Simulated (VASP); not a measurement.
# Al5As (F-43m) in VASP: single point with revPBE

Aim: the single point of Al5As with revPBE.

Program: VASP 6.6.1. These are calculated values, not measurements. Logs are shortened: lines on timing, memory, paths and dates and some standing lists are left out, and cuts for length are marked.

### Step 1. The cell of the first run

The structure is cubic, space group F-43m (No. 216). Conventional cell: a = 7.536 Å, b = 7.536 Å, c = 7.536 Å, α = 90.00°, β = 90.00°, γ = 90.00°. Within 3.5 Å of Al (site symmetry 3m) lie 9 Al at 2.65 to 3.12 Å and 3 As at 3.13 Å. Al (site symmetry -43m) has 12 Al at 3.12 Å and 4 As at 3.26 Å within 4.1 Å. As (site symmetry -43m) has 16 Al at 3.13 to 3.26 Å within 4.1 Å.

### Step 2. Single point, revPBE

File INCAR:

```
SYSTEM = Al5As
  PREC = Accurate
  ENCUT = 500
  EDIFF = 1E-6
  ISMEAR = 0
  SIGMA = 0.1
  LREAL = .FALSE.
  LASPH = .TRUE.
  NELM = 120
  ALGO = Normal
  ISIF = 2
  LWAVE = .FALSE.
  LCHARG = .FALSE.
  GGA = RE
  NBANDS = 19
  GGA_COMPAT = .FALSE.
```

File KPOINTS:

```
regular mesh
0
G
  10 10 10
  0 0 0
```

File POSCAR:

```
Al5As
1.0
    0.0000000000      3.7678870409      3.7678870409
    3.7678870409      0.0000000000      3.7678870409
    3.7678870409      3.7678870409      0.0000000000
Al As
5 1
Direct
    0.6245339574      0.6245339574      0.6245339574
    0.1263981279      0.6245339574      0.6245339574
    0.6245339574      0.6245339574      0.1263981279
    0.6245339574      0.1263981279      0.6245339574
    0.2500000000      0.2500000000      0.2500000000
    0.0000000000      0.0000000000      0.0000000000
```

Potentials or basis: VASP PAW PBE potentials, release 64 (Al, As).

Started as:

```sh
$ cat potpaw_PBE.64/Al/POTCAR potpaw_PBE.64/As/POTCAR > POTCAR
$ mpirun -np 1 vasp_std > vasp.out
```

OUTCAR:

```text
SYSTEM = Al5As
   PREC = Accurate
   ENCUT = 500
   EDIFF = 1E-6
   ISMEAR = 0
   LREAL = .FALSE.
   LASPH = .TRUE.
   NELM = 120
   ISIF = 2
   GGA = RE

 ion  position               nearest neighbor table
   1  0.625  0.625  0.625-   2 2.65   3 2.65   4 2.65   2 2.67   4 2.67   3 2.67   5 3.12   5 3.12
                             5 3.12   6 3.13   6 3.13   6 3.13
   2  0.126  0.625  0.625-   1 2.65   3 2.65   4 2.65   4 2.67   3 2.67   1 2.67   5 3.12   5 3.12
                             5 3.12   6 3.13   6 3.13   6 3.13
   3  0.625  0.625  0.126-   1 2.65   2 2.65   4 2.65   4 2.67   2 2.67   1 2.67   5 3.12   5 3.12
                             5 3.12   6 3.13   6 3.13   6 3.13
   4  0.625  0.126  0.625-   1 2.65   2 2.65   3 2.65   2 2.67   3 2.67   1 2.67   5 3.12   5 3.12
                             5 3.12   6 3.13   6 3.13   6 3.13
   5  0.250  0.250  0.250-   2 3.12   4 3.12   2 3.12   3 3.12   3 3.12   4 3.12   1 3.12   1 3.12
                             1 3.12   3 3.12   4 3.12   2 3.12
   6  0.000  0.000  0.000-   2 3.13   3 3.13   4 3.13   1 3.13   1 3.13   1 3.13   4 3.13   2 3.13
                             4 3.13   3 3.13   2 3.13   3 3.13

  LATTYP: Found a face centered cubic cell.
 ALAT       =     7.5357740818

  Lattice vectors:

 A1 = (   0.0000000000,   3.7678870409,   3.7678870409)
 A2 = (   3.7678870409,   0.0000000000,   3.7678870409)
 A3 = (   3.7678870409,   3.7678870409,   0.0000000000)

Analysis of symmetry for initial positions (statically):
=====================================================================
 Subroutine PRICEL returns:
 Original cell was already a primitive cell.

 Routine SETGRP: Setting up the symmetry group for a
 face centered cubic supercell.

 Subroutine GETGRP returns: Found 24 space group operations
 (whereof 24 operations were pure point group operations)
 out of a pool of 48 trial point group operations.

The static configuration has the point symmetry T_d .

Analysis of symmetry for dynamics (positions and initial velocities):
=====================================================================
 Subroutine PRICEL returns:
 Original cell was already a primitive cell.

 Routine SETGRP: Setting up the symmetry group for a
 face centered cubic supercell.

 Subroutine GETGRP returns: Found 24 space group operations
 (whereof 24 operations were pure point group operations)
 out of a pool of 48 trial point group operations.

The dynamic configuration has the point symmetry T_d .

 Subroutine INISYM returns: Found 24 space group operations
 (whereof 24 operations are pure point group operations),
 and found     1 'primitive' translations

----------------------------------------------------------------------------------------

                                     Primitive cell

  volume of cell :     106.9852

  direct lattice vectors                    reciprocal lattice vectors
     0.000000000  3.767887041  3.767887041    -0.132700369  0.132700369  0.132700369
     3.767887041  0.000000000  3.767887041     0.132700369 -0.132700369  0.132700369
     3.767887041  3.767887041  0.000000000     0.132700369  0.132700369 -0.132700369

  length of vectors
     5.328596955  5.328596955  5.328596955     0.229843781  0.229843781  0.229843781

  position of ions in fractional coordinates (direct lattice)
     0.624533957  0.624533957  0.624533957
     0.126398128  0.624533957  0.624533957
     0.624533957  0.624533957  0.126398128
     0.624533957  0.126398128  0.624533957
     0.250000000  0.250000000  0.250000000
     0.000000000  0.000000000  0.000000000

  ion indices of the primitive-cell ions
   primitive index   ion index
                 1           1
                 2           2
                 3           3
                 4           4
                 5           5
                 6           6

----------------------------------------------------------------------------------------

 KPOINTS: regular mesh

Automatic generation of k-mesh.
 Grid dimensions read from file:
 generate k-points for:   10   10   10

 Generating k-lattice:

  Cartesian coordinates                     Fractional coordinates (reciprocal lattice)
    -0.013270037  0.013270037  0.013270037     0.100000000  0.000000000  0.000000000
     0.013270037 -0.013270037  0.013270037     0.000000000  0.100000000  0.000000000
     0.013270037  0.013270037 -0.013270037     0.000000000  0.000000000  0.100000000

  Length of vectors
     0.022984378  0.022984378  0.022984378

  Shift w.r.t. Gamma in fractional coordinates (k-lattice)
     0.000000000  0.000000000  0.000000000

 Subroutine IBZKPT returns following result:
 ===========================================

 Found     47 irreducible k-points:

 Following reciprocal coordinates:
            Coordinates               Weight
  0.000000  0.000000  0.000000      1.000000
  0.100000  0.000000  0.000000      8.000000
  0.200000  0.000000  0.000000      8.000000
  0.300000  0.000000  0.000000      8.000000
  0.400000  0.000000  0.000000      8.000000
  0.500000  0.000000  0.000000      4.000000
[... 16 lines left out ...]
  0.300000  0.300000  0.000000      6.000000
  0.400000  0.300000  0.000000     24.000000
 [... further k-points ...]
   k-points           NKPTS =     47   k-points in BZ     NKDIM =     47   number of bands    NBANDS=     19
   number of dos      NEDOS =    301   number of ions     NIONS =      6
   total plane-waves  NPLWV =  64000
   dimension x,y,z NGX =    40 NGY =   40 NGZ =   40
   dimension x,y,z NGXF=    80 NGYF=   80 NGZF=   80
   ions per type =               5   1
   NGX,Y,Z   is equivalent  to a cutoff of  12.48, 12.48, 12.48 a.u.
   NGXF,Y,Z  is equivalent  to a cutoff of  24.96, 24.96, 24.96 a.u.
 SYSTEM =  Al5As
   PREC   = accura    normal or accurate (medium, high low for compatibility)
   ISTART =      0    job   : 0-new  1-cont  2-samecut
   ICHARG =      2    charge: 1-file 2-atom 10-const
   ISPIN  =      1    spin polarized calculation?
   LNONCOLLINEAR =      F non collinear calculations
   LSORBIT =      F    spin-orbit coupling
   LASPH  =      T    aspherical Exc in radial PAW
   ENCUT  =  500.0 eV  36.75 Ry    6.06 a.u.   9.72  9.72  9.72*2*pi/ulx,y,z
   NELM   =    120;   NELMIN=  2; NELMDL= -5     # of ELM steps
   EDIFF  = 0.1E-05   stopping-criterion for ELM
   LREAL  =      F    real-space projection
   EDIFFG = 0.1E-04   stopping-criterion for IOM
   NSW    =      0    number of steps for IOM
   IBRION =     -1    ionic relax: 0-MD 1-quasi-New 2-CG
   NFREE  =      0    steps in history (QN), initial steepest desc. (CG)
   ISIF   =      2    stress and relaxation
   ISYM   =      2    0-nonsym 1-usesym 2-fastsym
   POTIM  = 0.5000    time-step for ionic-motion
   TEBEG  =    0.0;   TEEND  =   0.0 temperature during run
   PSTRESS=    0.0 pullay stress
   NELECT =      20.0000    total number of electrons
   NUPDOWN=      -1.0000    fix difference up-down
   EMIN   =  10.00;   EMAX   =-10.00  energy-range for DOS
   EFERMI =   0.00;   METHOD = LEGACY
   ISMEAR =     0;   SIGMA  =   0.10  broadening in eV -4-tet -1-fermi 0-gaus
   EFERMI_NEDOS =   21; number of points for ismear=-14 and -15
   IALGO  =     38    algorithm
   IMIX   =      4    mixing-type and parameters
     AMIX     =   0.40;   BMIX     =  1.00
     AMIX_MAG =   1.60;   BMIX_MAG =  1.00
  volume/ion in A,a.u.               =      17.83       120.33
  Fermi-wavevector in a.u.,A,eV,Ry     =   0.936074  1.768924 11.921900  0.876235
  Thomas-Fermi vector in A             =   2.063047
   LORBIT       =      0    0 simple, 1 ext, 2 COOP (PROOUT), +10 PAW based schemes
   GGA     = RE    functional components
   LHFCALC =     F    Hartree Fock is set to
   AEXX    =    0.0000 exact exchange contribution
   IVDW    =     0    specifies the selected vdW correction
   LEPSILON=     F    determine dielectric tensor
   LRPA    =     F    only Hartree local field effects (RPA)
 non-spin polarized calculation
 Gauss-broadening in eV      SIGMA  =   0.10
  energy-cutoff  :      500.00
  volume of cell :      106.99
 maximum number of plane-waves:      2764
   NGX = 19   NGY = 19   NGZ = 19

 number of electron      20.0000000 magnetization

 Free energy of the ion-electron system (eV)
  ---------------------------------------------------
  ext. energy  EPLUGINS =         0.00000000
  ---------------------------------------------------
  free energy    TOTEN  =       -20.67980589 eV

  energy without entropy =      -20.65895744  energy(sigma->0) =      -20.66938166

 E-fermi :   7.2410     XC(G=0): -10.0536

 val. band max:        7.2369688230   @ k =   0.5000   0.4000   0.1000
 cond. band min:       7.2466594712   @ k =  -0.2000   0.1000   0.0000
 fundamental gap:      0.0096906483
 Fermi energy:         7.2410021981

 k-point     1 :       0.0000    0.0000    0.0000
  band No.  band energies     occupation
      1      -5.0115      2.00000
      2      -0.4083      2.00000
      3       2.8901      2.00000
      4       3.4100      2.00000
      5       3.4100      2.00000
      6       3.4100      2.00000
[... 11 lines left out ...]
     18      13.4083      0.00000
     19      15.1910      0.00000

 k-point     2 :       0.1000    0.0000    0.0000
  band No.  band energies     occupation
      1      -4.9532      2.00000
      2      -0.5212      2.00000
      3       2.4875      2.00000
      4       3.2577      2.00000
      5       3.2917      2.00000
      6       3.2917      2.00000
[... 11 lines left out ...]
     18      13.1757      0.00000
     19      15.2548      0.00000

 k-point     3 :       0.2000    0.0000    0.0000
  band No.  band energies     occupation
      1      -4.7850      2.00000
      2      -0.8424      2.00000
      3       1.7501      2.00000
      4       3.1069      2.00000
      5       3.1069      2.00000
      6       3.1991      2.00000
[... 11 lines left out ...]
     18      12.3322      0.00000
     19      14.8035      0.00000

 k-point     4 :       0.3000    0.0000    0.0000
  band No.  band energies     occupation
      1      -4.5332      2.00000
      2      -1.3064      2.00000
      3       1.2251      2.00000
      4       2.9574      2.00000
      5       2.9932      2.00000
      6       2.9932      2.00000
[... 11 lines left out ...]
     18      11.2429      0.00000
     19      14.7434      0.00000

 k-point     5 :       0.4000    0.0000    0.0000
  band No.  band energies     occupation
      1      -4.2675      2.00000
      2      -1.7575      2.00000
      3       0.9473      2.00000
      4       2.7309      2.00000
      5       2.9673      2.00000
      6       2.9673      2.00000
[... 11 lines left out ...]
     18      11.5598      0.00000
     19      13.9656      0.00000
[... 334 lines left out ...]
      2      -1.5040      2.00000
      3       0.2120      2.00000
      4       1.7680      2.00000
      5       2.6767      2.00000
      6       3.5696      2.00000
[... 11 lines left out ...]
     18      12.4653      0.00000
     19      12.6789      0.00000

 k-point    22 :      -0.2000    0.2000    0.0000
  band No.  band energies     occupation
      1      -4.4523      2.00000
      2      -1.2450      2.00000
      3       0.6609      2.00000
      4       2.1640      2.00000
      5       3.1273      2.00000
      6       3.3627      2.00000
[... 11 lines left out ...]
     18      12.2859      0.00000
     19      12.5536      0.00000

 k-point    23 :       0.3000    0.3000    0.0000
  band No.  band energies     occupation
      1      -4.3864      2.00000
      2      -1.1023      2.00000
      3       0.9027      2.00000
      4       1.8464      2.00000
      5       1.8464      2.00000
      6       2.1553      2.00000
[... 11 lines left out ...]
     18      11.5546      0.00000
     19      12.4354      0.00000

 k-point    24 :       0.4000    0.3000    0.0000
  band No.  band energies     occupation
      1      -4.1914      2.00000
      2      -1.2297      2.00000
      3       0.3443      2.00000
      4       1.3494      2.00000
      5       1.7258      2.00000
      6       2.5844      2.00000
[... 11 lines left out ...]
     18      11.7546      0.00000
     19      12.3863      0.00000

 [... further k-points ...]
[... 5 lines left out ...]
  --------------------------------------------------------------------------------------
  -------------------------------------------------------------------------------------
  Total        0.5977932      0.5977932      0.5977932     -0.0000000      0.0000000     -0.0000000
  in kB        8.9523680      8.9523680      8.9523680     -0.0000000      0.0000000     -0.0000000
  external PRESSURE =       8.9523680 kB  Pullay stress =       0.0000000 kB

 VOLUME and BASIS-vectors are now :
 -----------------------------------------------------------------------------
  energy-cutoff  :      500.00
  volume of cell :      106.99
      direct lattice vectors                 reciprocal lattice vectors
     0.000000000  3.767887041  3.767887041    -0.132700369  0.132700369  0.132700369
     3.767887041  0.000000000  3.767887041     0.132700369 -0.132700369  0.132700369
     3.767887041  3.767887041  0.000000000     0.132700369  0.132700369 -0.132700369

 POSITION                                       TOTAL-FORCE (eV/Angst)
 -----------------------------------------------------------------------------------
      4.70635      4.70635      4.70635        -0.000548     -0.000548     -0.000548
      4.70635      2.82943      2.82943        -0.000548      0.000548      0.000548
      2.82943      2.82943      4.70635         0.000548      0.000548     -0.000548
      2.82943      4.70635      2.82943         0.000548     -0.000548      0.000548
      1.88394      1.88394      1.88394         0.000000      0.000000     -0.000000
      0.00000      0.00000      0.00000        -0.000000     -0.000000     -0.000000
 -----------------------------------------------------------------------------------
    total drift:                                0.000000      0.000000      0.000000

  FREE ENERGIE OF THE ION-ELECTRON SYSTEM (eV)
  ---------------------------------------------------
  free  energy   TOTEN  =       -20.6798058888 eV

  energy  without entropy=      -20.6589574371  energy(sigma->0) =      -20.66938166
```

Run time: 82 s. Hardware: 1 thread of Intel Xeon (Emerald Rapids), shared host; peak memory 0.28 GiB.

What came out:

* Free energy: -20.6798 eV
* Pressure: 0.9 GPa
* Band gap on the k mesh: zero (bands 10 and 11 overlap by 2.60 eV)

Caveat: the PAW data sets were made with another functional, which shifts forces and pressure a little.
